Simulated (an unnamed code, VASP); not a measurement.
Hf: VASP beside the unnamed code

```xyz
2
Lattice="3.1967 0.0000 0.0000 -1.5983 2.7684 0.0000 0.0000 0.0000 5.0578" Properties=species:S:1:pos:R:3 pbc="T T T"
Hf    0.0000    1.8456    1.2645
Hf    1.5984    0.9228    3.7934
```

Alike in both runs: task relaxation of cell and atoms; functional LDA; k mesh 16 × 16 × 10; occupations gaussian, width 0.1 eV; no spin polarisation.

|  | VASP | unnamed code |
| --- | --- | --- |
| version | VASP 6.6.1 | unnamed code |
| potentials or method | VASP PAW LDA potentials, release 64 (Hf_pv) | scalar-relativistic, plane waves, PAW |
| plane-wave cutoff (eV) | 600 | 420 |
| valence electrons in the cell | 20 | 52 |

```csv
,VASP,unnamed code,unnamed code less VASP
"gap on the k mesh at the Fermi level, each at its own relaxed structure (eV)",none,none,-
relaxed volume (Å³/atom),20.83,20.82,-0.013
relaxed length of the cell vector where the two differ most in proportion (Å),3.120,3.119,-0.0009
```

LDA's correlation is that of Perdew and Zunger in VASP and of Perdew and Wang (1992) in the unnamed code. A gap of «none» marks a metal or a gap that the smearing closes. VASP's potentials hold 20 valence electrons a cell and the unnamed code's 52, so a difference there can come from the potentials and not from the codes.

Spin-orbit coupling is off throughout.

Time and hardware:

|  | VASP | unnamed code |
| --- | --- | --- |
| wall time | not given | 24 s |
| run on | 1 core | 4 threads |
| processor | AMD EPYC 9R45 (Zen 5) | Arm Neoverse V1 |
| launch command | `mpirun -np 1 vasp_std > vasp.out` | `dft run input.yaml --threads 4 --pin off --max-ram 8192MiB --backend cpu --events-out ev --progress --plain --runs-dir out` |

Each run was timed once on a shared host, so it is rough. The unnamed code's time covers its whole relaxation, of 6 steps. The unnamed code was a development build.
